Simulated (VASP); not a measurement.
# Lu (Im-3m) in VASP: a series of runs

Runs on Lu. Level: PBEsol. Tasks: single point.

Program: VASP 6.6.1. These are calculated values, not measurements. Logs are shortened: lines on timing, memory, paths and dates and some standing lists are left out, and cuts for length are marked.

### Step 1. The cell of the first run

The structure is cubic, space group Im-3m (No. 229). The conventional cell has a = 2.884 Å, b = 2.884 Å, c = 2.884 Å, α = 90.00°, β = 90.00°, γ = 90.00°. Within 3.3 Å of Lu (site symmetry m-3m) lie 14 Lu at 2.50 to 2.88 Å.

This isn't the form of Lu at room conditions, which is hcp.

### Step 2. Single point, PBEsol

Contents of INCAR:

```
  PREC = Accurate
  ENCUT = 600
  EDIFF = 1E-6
  ISMEAR = -1
  SIGMA = 0.05
  LREAL = F
  LASPH = T
  NELM = 120
  ALGO = Normal
  ISIF = 2
  LWAVE = F
  LCHARG = F
  GGA = PS
  NBANDS = 18
  GGA_COMPAT = F
```

Contents of KPOINTS:

```
regular mesh
0
Gamma
  16 16 16
```

Contents of POSCAR:

```
Lu
1.0
   -1.4418944744      1.4418944744      1.4418944744
    1.4418944744     -1.4418944744      1.4418944744
    1.4418944744      1.4418944744     -1.4418944744
Lu
1
Direct
    0.0000000000      0.0000000000      0.0000000000
```

Potentials or basis: VASP PAW PBE potentials, release 64 (Lu).

Run with:

```
$ cat potpaw_PBE.64/Lu/POTCAR > POTCAR
$ mpirun -np 1 vasp_std > vasp.out
```

OUTCAR:

```text
PREC = Accurate
   ENCUT = 600
   EDIFF = 1E-6
   ISMEAR = -1
   LREAL = F
   LASPH = T
   NELM = 120
   ISIF = 2
   GGA = PS

 ion  position               nearest neighbor table
   1  0.000  0.000  0.000-

  LATTYP: Found a body centered cubic cell.
 ALAT       =     2.8837889488

  Lattice vectors:

 A1 = (  -1.4418944744,   1.4418944744,   1.4418944744)
 A2 = (   1.4418944744,  -1.4418944744,   1.4418944744)
 A3 = (   1.4418944744,   1.4418944744,  -1.4418944744)

Analysis of symmetry for initial positions (statically):
=====================================================================
 Subroutine PRICEL returns:
 Original cell was already a primitive cell.

 Routine SETGRP: Setting up the symmetry group for a
 body centered cubic supercell.

 Subroutine GETGRP returns: Found 48 space group operations
 (whereof 48 operations were pure point group operations)
 out of a pool of 48 trial point group operations.

The static configuration has the point symmetry O_h .

Analysis of symmetry for dynamics (positions and initial velocities):
=====================================================================
 Subroutine PRICEL returns:
 Original cell was already a primitive cell.

 Routine SETGRP: Setting up the symmetry group for a
 body centered cubic supercell.

 Subroutine GETGRP returns: Found 48 space group operations
 (whereof 48 operations were pure point group operations)
 out of a pool of 48 trial point group operations.

The dynamic configuration has the point symmetry O_h .

 Subroutine INISYM returns: Found 48 space group operations
 (whereof 48 operations are pure point group operations),
 and found     1 'primitive' translations

----------------------------------------------------------------------------------------

                                     Primitive cell

  volume of cell :      11.9911

  direct lattice vectors                    reciprocal lattice vectors
    -1.441894474  1.441894474  1.441894474     0.000000000  0.346766014  0.346766014
     1.441894474 -1.441894474  1.441894474     0.346766014  0.000000000  0.346766014
     1.441894474  1.441894474 -1.441894474     0.346766014  0.346766014  0.000000000

  length of vectors
     2.497434489  2.497434489  2.497434489     0.490401200  0.490401200  0.490401200

  position of ions in fractional coordinates (direct lattice)
     0.000000000  0.000000000  0.000000000

  ion indices of the primitive-cell ions
   primitive index   ion index
                 1           1

----------------------------------------------------------------------------------------

 KPOINTS: regular mesh

Automatic generation of k-mesh.
 Grid dimensions read from file:
 generate k-points for:   16   16   16

 Generating k-lattice:

  Cartesian coordinates                     Fractional coordinates (reciprocal lattice)
     0.000000000  0.021672876  0.021672876     0.062500000  0.000000000  0.000000000
     0.021672876  0.000000000  0.021672876     0.000000000  0.062500000  0.000000000
     0.021672876  0.021672876  0.000000000     0.000000000  0.000000000  0.062500000

  Length of vectors
     0.030650075  0.030650075  0.030650075

  Shift w.r.t. Gamma in fractional coordinates (k-lattice)
     0.000000000  0.000000000  0.000000000

 Subroutine IBZKPT returns following result:
 ===========================================

 Found    145 irreducible k-points:

 Following reciprocal coordinates:
            Coordinates               Weight
  0.000000  0.000000  0.000000      1.000000
  0.062500  0.000000  0.000000     12.000000
  0.125000  0.000000  0.000000     12.000000
  0.187500  0.000000  0.000000     12.000000
  0.250000  0.000000  0.000000     12.000000
  0.312500  0.000000  0.000000     12.000000
[... 16 lines left out ...]
  0.187500  0.187500  0.000000     24.000000
  0.250000  0.187500 -0.000000     48.000000
 [... further k-points ...]
   k-points           NKPTS =    145   k-points in BZ     NKDIM =    145   number of bands    NBANDS=     18
   number of dos      NEDOS =    301   number of ions     NIONS =      1
   total plane-waves  NPLWV =   8000
   dimension x,y,z NGX =    20 NGY =   20 NGZ =   20
   dimension x,y,z NGXF=    40 NGYF=   40 NGZF=   40
   ions per type =               1
   NGX,Y,Z   is equivalent  to a cutoff of  13.31, 13.31, 13.31 a.u.
   NGXF,Y,Z  is equivalent  to a cutoff of  26.63, 26.63, 26.63 a.u.
 SYSTEM =  unknown system
   PREC   = accura    normal or accurate (medium, high low for compatibility)
   ISTART =      0    job   : 0-new  1-cont  2-samecut
   ICHARG =      2    charge: 1-file 2-atom 10-const
   ISPIN  =      1    spin polarized calculation?
   LNONCOLLINEAR =      F non collinear calculations
   LSORBIT =      F    spin-orbit coupling
   LASPH  =      T    aspherical Exc in radial PAW
   ENCUT  =  600.0 eV  44.10 Ry    6.64 a.u.   4.99  4.99  4.99*2*pi/ulx,y,z
   NELM   =    120;   NELMIN=  2; NELMDL= -5     # of ELM steps
   EDIFF  = 0.1E-05   stopping-criterion for ELM
   LREAL  =      F    real-space projection
   EDIFFG = 0.1E-04   stopping-criterion for IOM
   NSW    =      0    number of steps for IOM
   IBRION =     -1    ionic relax: 0-MD 1-quasi-New 2-CG
   NFREE  =      0    steps in history (QN), initial steepest desc. (CG)
   ISIF   =      2    stress and relaxation
   ISYM   =      2    0-nonsym 1-usesym 2-fastsym
   POTIM  = 0.5000    time-step for ionic-motion
   TEBEG  =    0.0;   TEEND  =   0.0 temperature during run
   PSTRESS=    0.0 pullay stress
   NELECT =      25.0000    total number of electrons
   NUPDOWN=      -1.0000    fix difference up-down
   EMIN   =  10.00;   EMAX   =-10.00  energy-range for DOS
   EFERMI =   0.00;   METHOD = LEGACY
   ISMEAR =    -1;   SIGMA  =   0.05  broadening in eV -4-tet -1-fermi 0-gaus
   EFERMI_NEDOS =   21; number of points for ismear=-14 and -15
   IALGO  =     38    algorithm
   IMIX   =      4    mixing-type and parameters
     AMIX     =   0.40;   BMIX     =  1.00
     AMIX_MAG =   1.60;   BMIX_MAG =  1.00
  volume/ion in A,a.u.               =      11.99        80.92
  Fermi-wavevector in a.u.,A,eV,Ry     =   2.091388  3.952151 59.510596  4.373905
  Thomas-Fermi vector in A             =   3.083694
   LORBIT       =      0    0 simple, 1 ext, 2 COOP (PROOUT), +10 PAW based schemes
   GGA     = PS    functional components
   LHFCALC =     F    Hartree Fock is set to
   AEXX    =    0.0000 exact exchange contribution
   IVDW    =     0    specifies the selected vdW correction
   LEPSILON=     F    determine dielectric tensor
   LRPA    =     F    only Hartree local field effects (RPA)
 non-spin polarized calculation
  energy-cutoff  :      600.00
  volume of cell :       11.99
 maximum number of plane-waves:       420
   NGX =  9   NGY =  9   NGZ =  9

 number of electron      24.9999991 magnetization

 Free energy of the ion-electron system (eV)
  ---------------------------------------------------
  ext. energy  EPLUGINS =         0.00000000
  ---------------------------------------------------
  free energy    TOTEN  =        -0.55475702 eV

  energy without entropy =       -0.54476160  energy(sigma->0) =       -0.54975931

 E-fermi :   6.2202     XC(G=0): -16.2103

 val. band max:        6.2091156158   @ k =   0.2500   0.1875   0.0625
 cond. band min:       6.2270594759   @ k =  -0.3125   0.4375   0.0625
 fundamental gap:      0.0179438601
 Fermi energy:         6.2202084156

 k-point     1 :       0.0000    0.0000    0.0000
  band No.  band energies     occupation
      1     -50.1972      2.00000
      2     -17.6804      2.00000
      3     -17.6804      2.00000
      4     -17.6804      2.00000
      5      -0.1963      2.00000
      6       0.9708      2.00000
[... 10 lines left out ...]
     17      14.1200      0.00000
     18      24.1656      0.00000

 k-point     2 :       0.0625    0.0000    0.0000
  band No.  band energies     occupation
      1     -50.1585      2.00000
      2     -17.9761      2.00000
      3     -17.7562      2.00000
      4     -17.6869      2.00000
      5       0.1848      2.00000
      6       0.9717      2.00000
[... 10 lines left out ...]
     17      14.1083      0.00000
     18      24.5124      0.00000

 k-point     3 :       0.1250    0.0000    0.0000
  band No.  band energies     occupation
      1     -50.0471      2.00000
      2     -18.7637      2.00000
      3     -17.9673      2.00000
      4     -17.7054      2.00000
      5       0.9432      2.00000
      6       0.9946      2.00000
[... 10 lines left out ...]
     17      14.1128      0.00000
     18      25.4552      0.00000

 k-point     4 :       0.1875    0.0000    0.0000
  band No.  band energies     occupation
      1     -49.8770      2.00000
      2     -19.8263      2.00000
      3     -18.2707      2.00000
      4     -17.7339      2.00000
      5       0.9597      2.00000
      6       1.0179      2.00000
[... 10 lines left out ...]
     17      14.2179      0.00000
     18      26.6273      0.00000

 k-point     5 :       0.2500    0.0000    0.0000
  band No.  band energies     occupation
      1     -49.6707      2.00000
      2     -20.9524      2.00000
      3     -18.6113      2.00000
      4     -17.7683      2.00000
      5       0.9685      2.00000
      6       1.0398      2.00000
[... 10 lines left out ...]
     17      14.4985      0.00000
     18      27.0028      0.00000

 k-point     6 :       0.3125    0.0000    0.0000
  band No.  band energies     occupation
      1     -49.4578      2.00000
      2     -21.9806      2.00000
      3     -18.9352      2.00000
      4     -17.8038      2.00000
      5       0.9931      2.00000
      6       1.0538      2.00000
[... 307 lines left out ...]
 k-point    21 :       0.3750    0.1250    0.0000
  band No.  band energies     occupation
      1     -49.1007      2.00000
      2     -23.1096      2.00000
      3     -19.7689      2.00000
      4     -18.1787      2.00000
      5       1.0884      2.00000
      6       1.1788      2.00000
[... 10 lines left out ...]
     17      22.7563      0.00000
     18      24.3861      0.00000

 k-point    22 :       0.4375    0.1250   -0.0000
  band No.  band energies     occupation
      1     -49.0587      2.00000
      2     -23.2592      2.00000
      3     -19.8484      2.00000
      4     -18.1892      2.00000
      5       1.0893      2.00000
      6       1.1866      2.00000
[... 10 lines left out ...]
     17      23.7203      0.00000
     18      24.0757      0.00000

 k-point    23 :       0.1875    0.1875    0.0000
  band No.  band energies     occupation
      1     -49.4086      2.00000
      2     -21.8263      2.00000
      3     -19.2315      2.00000
      4     -18.1876      2.00000
      5       1.0582      2.00000
      6       1.1473      2.00000
[... 10 lines left out ...]
     17      18.2470      0.00000
     18      27.1500      0.00000

 k-point    24 :       0.2500    0.1875   -0.0000
  band No.  band energies     occupation
      1     -49.2365      2.00000
      2     -22.3651      2.00000
      3     -19.7416      2.00000
      4     -18.2806      2.00000
      5       1.0963      2.00000
      6       1.1635      2.00000
[... 10 lines left out ...]
     17      20.7232      0.00000
     18      26.4098      0.00000

 [... further k-points ...]
[... 5 lines left out ...]
  --------------------------------------------------------------------------------------
  -------------------------------------------------------------------------------------
  Total       12.6141484     12.6141484     12.6141484     -0.0000000     -0.0000000     -0.0000000
  in kB     1685.4198152   1685.4198152   1685.4198152     -0.0000000     -0.0000000     -0.0000000
  external PRESSURE =    1685.4198152 kB  Pullay stress =       0.0000000 kB

 VOLUME and BASIS-vectors are now :
 -----------------------------------------------------------------------------
  energy-cutoff  :      600.00
  volume of cell :       11.99
      direct lattice vectors                 reciprocal lattice vectors
    -1.441894474  1.441894474  1.441894474     0.000000000  0.346766014  0.346766014
     1.441894474 -1.441894474  1.441894474     0.346766014  0.000000000  0.346766014
     1.441894474  1.441894474 -1.441894474     0.346766014  0.346766014  0.000000000

 POSITION                                       TOTAL-FORCE (eV/Angst)
 -----------------------------------------------------------------------------------
      0.00000      0.00000      0.00000         0.000000     -0.000000      0.000000
 -----------------------------------------------------------------------------------
    total drift:                                0.000000     -0.000000      0.000000

  FREE ENERGIE OF THE ION-ELECTRON SYSTEM (eV)
  ---------------------------------------------------
  free  energy   TOTEN  =        -0.5547570193 eV

  energy  without entropy=       -0.5447615972  energy(sigma->0) =       -0.54975931
```

It took 74 s on 1 thread of Intel Xeon (Emerald Rapids), shared host; peak memory 0.17 GiB.

What came out:

| Item | Value |
| --- | --- |
| Free energy | -0.5548 eV |
| Pressure | 168.5 GPa |
| Band gap on the k mesh | zero (an odd number of electrons rules out a gap without spin polarisation) |

Caveat: the cell stands under pressure; the PAW data sets were made with another functional, which shifts forces and pressure a little; spin-orbit coupling is left out, which moves the levels of the heavy elements.

### Step 3. Single point, PBEsol (13.94 Å³/atom)

This run uses another cell than the first one, of 13.94 Å³/atom.

Contents of INCAR:

```
SYSTEM = Lu
  ALGO = Normal
  EDIFF = 1E-6
  ENCUT = 600
  GGA = PS
  GGA_COMPAT = .False.
  ISIF = 2
  ISMEAR = -1
  LASPH = .True.
  LCHARG = .True.
  LELF = .True.
  LREAL = .False.
  LVHAR = .True.
  LWAVE = .False.
  NBANDS = 18
  NELM = 120
  PREC = Accurate
  SIGMA = 0.05
```

Contents of KPOINTS:

```
k-points
0
Gamma
  16 16 16
  0 0 0
```

Contents of POSCAR:

```
Lu
1.0
   -1.5162378268      1.5162378268      1.5162378268
    1.5162378268     -1.5162378268      1.5162378268
    1.5162378268      1.5162378268     -1.5162378268
Lu
1
Direct
    0.0000000000      0.0000000000      0.0000000000
```

Potentials or basis: VASP PAW PBE potentials, release 64 (Lu).

Run with:

```
$ cat potpaw_PBE.64/Lu/POTCAR > POTCAR
$ mpirun -np 1 vasp_std > vasp.out
```

It took 50 s on 1 thread of Intel Xeon 8481C, shared host; peak memory 0.19 GiB.

It converged, with:

* Free energy: -2.1743 eV
* Pressure: 102.3 GPa
* Band gap on the k mesh: zero (an odd number of electrons rules out a gap without spin polarisation)

Levels at points of the mesh, in eV from the Fermi level:
| k point | band 9 | band 10 | band 11 | band 12 | band 13 | band 14 | band 15 | band 16 | band 17 | band 18 |
| --- | --- | --- | --- | --- | --- | --- | --- | --- | --- | --- |
| (0.00, 0.00, 0.00) | -4.38 | -4.38 | -4.38 | -4.24 | 2.85 | 2.85 | 2.85 | 7.27 | 7.27 | 16.66 |
| (0.50, 0.00, 0.00) | -4.41 | -4.41 | -4.39 | -4.33 | -0.90 | 6.14 | 7.86 | 9.48 | 13.99 | 14.82 |
| (0.50, 0.50, 0.50) | -4.62 | -4.62 | -4.34 | -4.34 | -4.34 | 12.86 | 12.86 | 12.86 | 14.05 | 14.05 |

Caveat: the cell stands under pressure; the PAW data sets were made with another functional, which shifts forces and pressure a little; spin-orbit coupling is left out, which moves the levels of the heavy elements.
